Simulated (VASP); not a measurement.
Input of a VASP 6.6.1 run:

Contents of INCAR:

```
ALGO     = Normal         # electronic algorithm
EDIFF    = 1E-6           # SCF threshold, eV
ENCUT    = 500            # plane-wave cutoff, eV
GGA      = PS             # functional
GGA_COMPAT= F            
ISIF     = 2              # what is computed and relaxed
ISMEAR   = 0              # smearing method
LASPH    = T              # aspherical terms in the spheres
LCHARG   = F              # write CHGCAR
LREAL    = F              # projectors in reciprocal space
LWAVE    = F              # write WAVECAR
NBANDS   = 18             # bands
NELM     = 120            # most SCF steps
PREC     = Accurate       # precision mode
SIGMA    = 0.1            # smearing width, eV
```

KPOINTS

```
k-points
0
Gamma
  3 3 4
```

Contents of POSCAR:

```
I
1.0
    6.2158820030      0.0000000000      0.0000000000
   -3.1079410015      5.3831117216      0.0000000000
    0.0000000000      0.0000000000      3.0533544345
I
3
Direct
    0.0000000000      0.0000000000      0.0000000000
    0.3333333333      0.6666666667      0.5000000000
    0.6666666667      0.3333333333      0.5000000000
```

Potentials or basis: VASP PAW PBE potentials, release 64 (I).

Command:

```console
$ cat potpaw_PBE.64/I/POTCAR > POTCAR
$ mpirun -np 1 vasp_std > vasp.out
```

Question: What does it give for the pressure?

Answer: -0.1 GPa.

Question: What does it give for the band gap on the k mesh?

Answer: Zero (an odd number of electrons rules out a gap without spin polarisation).

Stress tensor (GPa, compression positive):
```
-0.03  0.00  0.00
 0.00 -0.03  0.00
 0.00  0.00 -0.13
```

Caveat: the k points lie up to 0.51 Å⁻¹ apart, too coarse for converged energies and pressures of a metal; the PAW data sets were made with another functional, which shifts forces and pressure a little; spin-orbit coupling is left out, which moves the levels of the heavy elements; an odd number of electrons without spin polarisation forces a metal; a magnetic or distorted state may lie lower.

Time and hardware: the PBEsol single point behind this (3 atoms in its input) took 30 s (wall time) on one MPI rank of Intel Xeon (Emerald Rapids). The host was shared, so the time is rough.
